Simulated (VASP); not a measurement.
# F (Fm-3m) in VASP: notebook

The runs below take F through single point, relaxation of cell and atoms, with PBE.

All numbers are computed with VASP 6.6.1; they aren't measurements. Logs are shortened: lines on timing, memory, paths and dates and some standing lists are left out, and cuts for length are marked.

### Step 1. The cell of the first run

The structure is cubic, space group Fm-3m (No. 225). Conventional cell: a = 3.444 Å, b = 3.444 Å, c = 3.444 Å, α = 90.00°, β = 90.00°, γ = 90.00°. Within 3.2 Å of F (site symmetry m-3m) lie 12 F at 2.44 Å.

### Step 2. Single point, PBE

Contents of INCAR:

```
ALGO = Normal ; EDIFF = 1E-6
ENCUT = 600 ; GGA = PE
GGA_COMPAT = F ; ISIF = 2
ISMEAR = -1 ; LASPH = T
LCHARG = F ; LREAL = F
LWAVE = F ; NBANDS = 10
NELM = 120 ; PREC = Accurate
SIGMA = 0.08
```

Contents of KPOINTS:

```
k-points
0
Gamma
  18 18 18
```

Contents of POSCAR:

```
F
1.0
    0.0000000000      1.7220355366      1.7220355366
    1.7220355366      0.0000000000      1.7220355366
    1.7220355366      1.7220355366      0.0000000000
F
1
Direct
    0.0000000000      0.0000000000      0.0000000000
```

Potentials or basis: VASP PAW PBE potentials, release 64 (F).

Run with:

```
> cat potpaw_PBE.64/F/POTCAR > POTCAR
> mpirun -np 1 vasp_std > vasp.out
```

OUTCAR:

```text
EDIFF = 1E-6
   ENCUT = 600
   GGA = PE
   ISIF = 2
   ISMEAR = -1
   LASPH = T
   LREAL = F
   NELM = 120
   PREC = Accurate

 ion  position               nearest neighbor table
   1  0.000  0.000  0.000-

  LATTYP: Found a face centered cubic cell.
 ALAT       =     3.4440710732

  Lattice vectors:

 A1 = (   0.0000000000,   1.7220355366,   1.7220355366)
 A2 = (   1.7220355366,   0.0000000000,   1.7220355366)
 A3 = (   1.7220355366,   1.7220355366,   0.0000000000)

Analysis of symmetry for initial positions (statically):
=====================================================================
 Subroutine PRICEL returns:
 Original cell was already a primitive cell.

 Routine SETGRP: Setting up the symmetry group for a
 face centered cubic supercell.

 Subroutine GETGRP returns: Found 48 space group operations
 (whereof 48 operations were pure point group operations)
 out of a pool of 48 trial point group operations.

The static configuration has the point symmetry O_h .

Analysis of symmetry for dynamics (positions and initial velocities):
=====================================================================
 Subroutine PRICEL returns:
 Original cell was already a primitive cell.

 Routine SETGRP: Setting up the symmetry group for a
 face centered cubic supercell.

 Subroutine GETGRP returns: Found 48 space group operations
 (whereof 48 operations were pure point group operations)
 out of a pool of 48 trial point group operations.

The dynamic configuration has the point symmetry O_h .

 Subroutine INISYM returns: Found 48 space group operations
 (whereof 48 operations are pure point group operations),
 and found     1 'primitive' translations

----------------------------------------------------------------------------------------

                                     Primitive cell

  volume of cell :      10.2131

  direct lattice vectors                    reciprocal lattice vectors
     0.000000000  1.722035537  1.722035537    -0.290354054  0.290354054  0.290354054
     1.722035537  0.000000000  1.722035537     0.290354054 -0.290354054  0.290354054
     1.722035537  1.722035537  0.000000000     0.290354054  0.290354054 -0.290354054

  length of vectors
     2.435326011  2.435326011  2.435326011     0.502907975  0.502907975  0.502907975

  position of ions in fractional coordinates (direct lattice)
     0.000000000  0.000000000  0.000000000

  ion indices of the primitive-cell ions
   primitive index   ion index
                 1           1

----------------------------------------------------------------------------------------

 KPOINTS: k-points

Automatic generation of k-mesh.
 Grid dimensions read from file:
 generate k-points for:   18   18   18

 Generating k-lattice:

  Cartesian coordinates                     Fractional coordinates (reciprocal lattice)
    -0.016130781  0.016130781  0.016130781     0.055555556  0.000000000  0.000000000
     0.016130781 -0.016130781  0.016130781     0.000000000  0.055555556  0.000000000
     0.016130781  0.016130781 -0.016130781     0.000000000  0.000000000  0.055555556

  Length of vectors
     0.027939332  0.027939332  0.027939332

  Shift w.r.t. Gamma in fractional coordinates (k-lattice)
     0.000000000  0.000000000  0.000000000

 Subroutine IBZKPT returns following result:
 ===========================================

 Found    195 irreducible k-points:

 Following reciprocal coordinates:
            Coordinates               Weight
  0.000000  0.000000  0.000000      1.000000
  0.055556  0.000000  0.000000      8.000000
  0.111111  0.000000  0.000000      8.000000
  0.166667  0.000000  0.000000      8.000000
  0.222222  0.000000  0.000000      8.000000
  0.277778  0.000000  0.000000      8.000000
[... 16 lines left out ...]
 -0.277778  0.055556  0.000000     24.000000
 -0.222222  0.055556  0.000000     24.000000
 [... further k-points ...]
   k-points           NKPTS =    195   k-points in BZ     NKDIM =    195   number of bands    NBANDS=     10
   number of dos      NEDOS =    301   number of ions     NIONS =      1
   total plane-waves  NPLWV =   8000
   dimension x,y,z NGX =    20 NGY =   20 NGZ =   20
   dimension x,y,z NGXF=    40 NGYF=   40 NGZF=   40
   ions per type =               1
   NGX,Y,Z   is equivalent  to a cutoff of  13.65, 13.65, 13.65 a.u.
   NGXF,Y,Z  is equivalent  to a cutoff of  27.31, 27.31, 27.31 a.u.
 SYSTEM =  unknown system
   PREC   = accura    normal or accurate (medium, high low for compatibility)
   ISTART =      0    job   : 0-new  1-cont  2-samecut
   ICHARG =      2    charge: 1-file 2-atom 10-const
   ISPIN  =      1    spin polarized calculation?
   LNONCOLLINEAR =      F non collinear calculations
   LSORBIT =      F    spin-orbit coupling
   LASPH  =      T    aspherical Exc in radial PAW
   ENCUT  =  600.0 eV  44.10 Ry    6.64 a.u.   4.86  4.86  4.86*2*pi/ulx,y,z
   NELM   =    120;   NELMIN=  2; NELMDL= -5     # of ELM steps
   EDIFF  = 0.1E-05   stopping-criterion for ELM
   LREAL  =      F    real-space projection
   EDIFFG = 0.1E-04   stopping-criterion for IOM
   NSW    =      0    number of steps for IOM
   IBRION =     -1    ionic relax: 0-MD 1-quasi-New 2-CG
   NFREE  =      0    steps in history (QN), initial steepest desc. (CG)
   ISIF   =      2    stress and relaxation
   ISYM   =      2    0-nonsym 1-usesym 2-fastsym
   POTIM  = 0.5000    time-step for ionic-motion
   TEBEG  =    0.0;   TEEND  =   0.0 temperature during run
   PSTRESS=    0.0 pullay stress
   NELECT =       7.0000    total number of electrons
   NUPDOWN=      -1.0000    fix difference up-down
   EMIN   =  10.00;   EMAX   =-10.00  energy-range for DOS
   EFERMI =   0.00;   METHOD = LEGACY
   ISMEAR =    -1;   SIGMA  =   0.08  broadening in eV -4-tet -1-fermi 0-gaus
   EFERMI_NEDOS =   21; number of points for ismear=-14 and -15
   IALGO  =     38    algorithm
   IMIX   =      4    mixing-type and parameters
     AMIX     =   0.40;   BMIX     =  1.00
     AMIX_MAG =   1.60;   BMIX_MAG =  1.00
  volume/ion in A,a.u.               =      10.21        68.92
  Fermi-wavevector in a.u.,A,eV,Ry     =   1.443407  2.727643 28.346692  2.083423
  Thomas-Fermi vector in A             =   2.561818
   LORBIT       =      0    0 simple, 1 ext, 2 COOP (PROOUT), +10 PAW based schemes
   GGA     = PE    functional components
   LHFCALC =     F    Hartree Fock is set to
   AEXX    =    0.0000 exact exchange contribution
   IVDW    =     0    specifies the selected vdW correction
   LEPSILON=     F    determine dielectric tensor
   LRPA    =     F    only Hartree local field effects (RPA)
 non-spin polarized calculation
  energy-cutoff  :      600.00
  volume of cell :       10.21
 maximum number of plane-waves:       349
   NGX =  9   NGY =  9   NGZ =  9

 number of electron       7.0000001 magnetization

 Free energy of the ion-electron system (eV)
  ---------------------------------------------------
  ext. energy  EPLUGINS =         0.00000000
  ---------------------------------------------------
  free energy    TOTEN  =        -0.79721215 eV

  energy without entropy =       -0.74035634  energy(sigma->0) =       -0.76878425

 E-fermi :  -3.5959     XC(G=0): -10.2544

 val. band max:       -3.6033865398   @ k =  -0.2778   0.2778   0.0000
 cond. band min:      -3.5950778140   @ k =  -0.3333   0.2222   0.0000
 fundamental gap:      0.0083087258
 Fermi energy:        -3.5959251435

 k-point     1 :       0.0000    0.0000    0.0000
  band No.  band energies     occupation
      1     -25.1912      2.00000
      2      -3.0721      0.00286
      3      -3.0721      0.00286
      4      -3.0721      0.00286
      5      10.1072      0.00000
      6      31.4855      0.00000
      7      31.4855      0.00000
      8      31.4855      0.00000
      9      35.4143      0.00000
     10      41.5843      0.00000

 k-point     2 :       0.0556    0.0000    0.0000
  band No.  band energies     occupation
      1     -25.1505      2.00000
      2      -3.2235      0.01884
      3      -3.0847      0.00335
      4      -3.0847      0.00335
      5      10.2801      0.00000
      6      30.2927      0.00000
      7      31.5431      0.00000
      8      31.5431      0.00000
      9      36.5820      0.00000
     10      39.8029      0.00000

 k-point     3 :       0.1111    0.0000    0.0000
  band No.  band energies     occupation
      1     -25.0316      2.00000
      2      -3.6467      1.30692
      3      -3.1207      0.00525
      4      -3.1207      0.00525
      5      10.7690      0.00000
      6      28.2682      0.00000
      7      31.6603      0.00000
      8      31.6603      0.00000
      9      37.6065      0.00000
     10      38.3818      0.00000

 k-point     4 :       0.1667    0.0000    0.0000
  band No.  band energies     occupation
      1     -24.8443      2.00000
      2      -4.2654      1.99954
      3      -3.1751      0.01034
      4      -3.1751      0.01034
      5      11.5015      0.00000
      6      26.2587      0.00000
      7      31.6692      0.00000
      8      31.6692      0.00000
      9      36.7943      0.00000
     10      37.5654      0.00000
[... 222 lines left out ...]
 k-point    22 :      -0.3333    0.0556    0.0000
  band No.  band energies     occupation
      1     -23.9701      2.00000
      2      -6.5746      2.00000
      3      -3.5363      0.64366
      4      -3.3614      0.10118
      5      14.8157      0.00000
      6      20.8556      0.00000
      7      28.8891      0.00000
      8      30.3057      0.00000
      9      35.5187      0.00000
     10      38.7540      0.00000

 k-point    23 :      -0.2778    0.0556    0.0000
  band No.  band energies     occupation
      1     -24.2224      2.00000
      2      -5.9526      2.00000
      3      -3.4797      0.37906
      4      -3.2898      0.04261
      5      13.8079      0.00000
      6      22.2599      0.00000
      7      29.3615      0.00000
      8      30.9639      0.00000
      9      35.9736      0.00000
     10      37.2856      0.00000

 k-point    24 :      -0.2222    0.0556    0.0000
  band No.  band energies     occupation
      1     -24.4888      2.00000
      2      -5.2474      2.00000
      3      -3.4058      0.16998
      4      -3.2178      0.01757
      5      12.8220      0.00000
      6      23.8276      0.00000
      7      29.9257      0.00000
      8      31.6855      0.00000
      9      36.1895      0.00000
     10      36.5248      0.00000

 [... further k-points ...]

------------------------ aborting loop because EDIFF is reached ----------------------------------------

  FORCE on cell =-STRESS in cart. coord.  units (eV):
  Direction    XX          YY          ZZ          XY          YZ          ZX
  --------------------------------------------------------------------------------------
  -------------------------------------------------------------------------------------
  Total       -0.0360314     -0.0360314     -0.0360314     -0.0000000     -0.0000000      0.0000000
  in kB       -5.6524260     -5.6524260     -5.6524260     -0.0000000     -0.0000000      0.0000000
  external PRESSURE =      -5.6524260 kB  Pullay stress =       0.0000000 kB

 VOLUME and BASIS-vectors are now :
 -----------------------------------------------------------------------------
  energy-cutoff  :      600.00
  volume of cell :       10.21
      direct lattice vectors                 reciprocal lattice vectors
     0.000000000  1.722035537  1.722035537    -0.290354054  0.290354054  0.290354054
     1.722035537  0.000000000  1.722035537     0.290354054 -0.290354054  0.290354054
     1.722035537  1.722035537  0.000000000     0.290354054  0.290354054 -0.290354054

 POSITION                                       TOTAL-FORCE (eV/Angst)
 -----------------------------------------------------------------------------------
      0.00000      0.00000      0.00000        -0.000000     -0.000000     -0.000000
 -----------------------------------------------------------------------------------
    total drift:                                0.000000      0.000000      0.000000

  FREE ENERGIE OF THE ION-ELECTRON SYSTEM (eV)
  ---------------------------------------------------
  free  energy   TOTEN  =        -0.7972121492 eV

  energy  without entropy=       -0.7403563409  energy(sigma->0) =       -0.76878425
```

Run time: 11 s. Hardware: 1 thread of Intel Xeon 8481C, shared host; peak memory 0.13 GiB.

Results:

```yaml
Free_energy: -0.7972 eV
Pressure: -0.6 GPa
Band_gap_on_the_k_mesh: zero (an odd number of electrons rules out a gap without spin polarisation)
```

Caveat: the nearest neighbours stand farther apart than a usual bond; an odd number of electrons without spin polarisation forces a metal; a magnetic or distorted state may lie lower.

### Step 3. Single point, PBE (6.97 Å³/atom)

This run uses another cell than the first one, of 6.97 Å³/atom.

Contents of INCAR:

```
SYSTEM = F
PREC     = Accurate       ! precision mode
ENCUT    = 600            ! plane-wave cutoff, eV
EDIFF    = 1E-6           ! SCF threshold, eV
ISMEAR   = -1             ! smearing method
SIGMA    = 0.08           ! smearing width, eV
LREAL    = .False.        ! projectors in reciprocal space
LASPH    = .True.         ! aspherical terms in the spheres
NELM     = 120            ! most SCF steps
ALGO     = Normal         ! electronic algorithm
ISIF     = 2              ! what is computed and relaxed
LWAVE    = .False.        ! write WAVECAR
LCHARG   = .True.         ! write CHGCAR
GGA      = PE             ! functional
LELF     = .True.         ! ELF
LVHAR    = .True.       
NBANDS   = 10             ! bands
GGA_COMPAT= .False.
```

Contents of KPOINTS:

```
Automatic mesh
0
Gamma
  20 20 20
  0 0 0
```

Contents of POSCAR:

```
F
1.0
    0.0000000000      1.5157825429      1.5157825429
    1.5157825429      0.0000000000      1.5157825429
    1.5157825429      1.5157825429      0.0000000000
F
1
Direct
    0.0000000000      0.0000000000      0.0000000000
```

Potentials or basis: VASP PAW PBE potentials, release 64 (F).

Run with:

```
> cat potpaw_PBE.64/F/POTCAR > POTCAR
> mpirun -np 1 vasp_std > vasp.out
```

Run time: 18 s. Hardware: 1 thread of Intel Xeon 8481C, shared host; peak memory 0.13 GiB.

Results (log left out):

| Property | Result |
| --- | --- |
| Free energy | -0.4382 eV |
| Pressure | 51.9 GPa |
| Band gap on the k mesh | zero (an odd number of electrons rules out a gap without spin polarisation) |

Levels at points of the mesh, in eV from the Fermi level:
| k point | band 1 | band 2 | band 3 | band 4 | band 5 | band 6 | band 7 | band 8 |
| --- | --- | --- | --- | --- | --- | --- | --- | --- |
| (0.00, 0.00, 0.00) | -24.71 | 0.96 | 0.96 | 0.96 | 18.08 | 40.03 | 40.03 | 40.03 |
| (0.50, 0.00, 0.00) | -21.16 | -6.84 | 0.25 | 0.25 | 23.99 | 26.68 | 37.36 | 37.36 |
| (0.50, 0.50, 0.00) | -20.03 | -5.86 | -1.35 | -1.35 | 20.17 | 26.10 | 31.39 | 43.75 |

Caveat: the cell stands under pressure; the nearest neighbours stand farther apart than a usual bond; an odd number of electrons without spin polarisation forces a metal; a magnetic or distorted state may lie lower.

### Step 4. Relaxation of cell and atoms, PBE, target pressure 53 GPa, at which the enthalpy is minimised

This run uses another cell than the first one, of 6.97 Å³/atom.

Contents of INCAR:

```
SYSTEM = F
PREC = Accurate
ENCUT = 600
EDIFF = 1E-7
ISMEAR = -1
SIGMA = 0.08
LREAL = .FALSE.
LASPH = .TRUE.
NELM = 120
ALGO = Normal
ISIF = 3
LWAVE = .FALSE.
LCHARG = .FALSE.
GGA = PE
IBRION = 2
NSW = 60
EDIFFG = -0.005
PSTRESS = 530.0
GGA_COMPAT = .FALSE.
NELMIN = 4
```

Contents of KPOINTS:

```
regular mesh
0
G
  20 20 20
  0 0 0
```

POSCAR is that of step 3.

Run with:

```
> cat potpaw_PBE.64/F/POTCAR > POTCAR
> mpirun -np 1 vasp_std > vasp.out
```

Wall time 31 s (1 thread of Intel Xeon (Emerald Rapids), shared host); peak memory 0.12 GiB.

Results (log left out):

```yaml
Free_energy: -0.4289 eV
Relaxed_volume: 6.94 Å³/atom
Relaxed_cell: a = 2.141 Å, b = 2.141 Å, c = 2.141 Å, α = 60.00°, β = 60.00°, γ = 60.00°
Space_group_after_relaxing_to_0.1_Å: Fm-3m (No. 225)
Energy_change_on_relaxing_the_run_minimises_the_enthalpy: +9.3 meV/atom
Ionic_steps: 3
Pressure_after_relaxing: 53.0 GPa
Band_gap_on_the_k_mesh: zero (an odd number of electrons rules out a gap without spin polarisation)
```

Step by step:
| step | energy change (eV) | largest force (eV/Å) | pressure (GPa) | volume (Å³) |
| --- | --- | --- | --- | --- |
| 1 | 0.0000 | 0.0000 | 51.86 | 6.97 |
| 2 | 0.0165 | 0.0000 | 53.86 | 6.92 |
| 3 | 0.0093 | 0.0000 | 53.00 | 6.94 |

Final structure:
```
F
1.0
     0.00000    1.51372    1.51372
     1.51372    0.00000    1.51372
     1.51372    1.51372    0.00000
F
1
Cartesian
  0.0000 0.0000 0.0000
```

Levels at points of the mesh, in eV from the Fermi level:
```
           k point  band 1  band 2  band 3  band 4  band 5  band 6  band 7
(0.00, 0.00, 0.00)  -24.75    0.96    0.96    0.96   18.15   40.09   40.09
(0.50, 0.00, 0.00)  -21.18   -6.88    0.25    0.25   24.03   26.74   37.40
(0.50, 0.50, 0.00)  -20.04   -5.90   -1.36   -1.36   20.18   26.11   31.47
```

Caveat: the cell is relaxed towards a set pressure, so the run minimises the enthalpy, not the energy; the nearest neighbours stand farther apart than a usual bond; an odd number of electrons without spin polarisation forces a metal; a magnetic or distorted state may lie lower.

### Step 5. Overview

```csv
task,cell,k mesh,gap on the mesh (eV),pressure (GPa)
single point,"a = 2.435 Å, angles 60.0°, 1 atom",18 × 18 × 18,none,-0.6
single point,"a = 2.144 Å, angles 60.0°, 1 atom",20 × 20 × 20,none,51.9
relaxation of cell and atoms,"relaxed to 53 GPa from a = 2.144 Å, angles 60.0°, 1 atom",20 × 20 × 20,none,53.0
```

Alike in all rows: level PBE; potentials or basis VASP PAW PBE potentials, release 64 (F); no spin polarisation; cutoff (eV) 600; smearing fermi-dirac 0.08 eV.

Caveats: the nearest neighbours stand farther apart than a usual bond; an odd number of electrons without spin polarisation forces a metal; a magnetic or distorted state may lie lower; the cell stands under pressure (at least some runs); the cell is relaxed towards a set pressure, so the run minimises the enthalpy, not the energy (at least some runs).

Absolute energies hang on the potentials; compare differences alone.
